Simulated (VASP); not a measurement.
Input of a VASP 6.6.1 run:

The input INCAR:

```
PREC = Accurate
ENCUT = 600
EDIFF = 1E-6
ISMEAR = 0
SIGMA = 0.2
LREAL = F
LASPH = T
NELM = 120
ALGO = Normal
ISIF = 2
LWAVE = F
LCHARG = F
GGA = PE
NBANDS = 16
GGA_COMPAT = F
```

Contents of KPOINTS:

```
Automatic mesh
0
Gamma
  7 7 7
```

File POSCAR:

```
SiF2
1.0
   -1.9057762763      1.9423507907      2.7188714640
    1.9057762763     -1.9423507907      2.7188714640
    1.9057762763      1.9423507907     -2.7188714640
Si F
1 2
Direct
    0.5000000000      0.5000000000      0.0000000000
    0.2476765758      0.7476765758      0.5000000000
    0.7523234242      0.2523234242      0.5000000000
```

Potentials or basis: VASP PAW PBE potentials, release 64 (Si, F).

Launch:

```sh
$ cat potpaw_PBE.64/Si/POTCAR potpaw_PBE.64/F/POTCAR > POTCAR
$ mpirun -np 1 vasp_std > vasp.out
```

**Question.** What does it give for the largest force?

**Answer.** 0.053 eV/Å.

**Question.** What does it give for the band gap on the k mesh?

**Answer.** 3.02 eV (least direct gap 3.40 eV).

**Question.** Estimate the pressure.

**Answer.** -0.4 GPa.

Forces on the atoms (eV/Å):
```
Si   0.000  0.000  0.000
F    0.000  0.000  0.053
F    0.000  0.000 -0.053
```

A k mesh can miss the band edges.

Timing: the PBE single point behind this (3 atoms in its input) took 18 s of wall time on one MPI rank of Intel Xeon (Emerald Rapids). The host was shared with other jobs, which can slow a run.
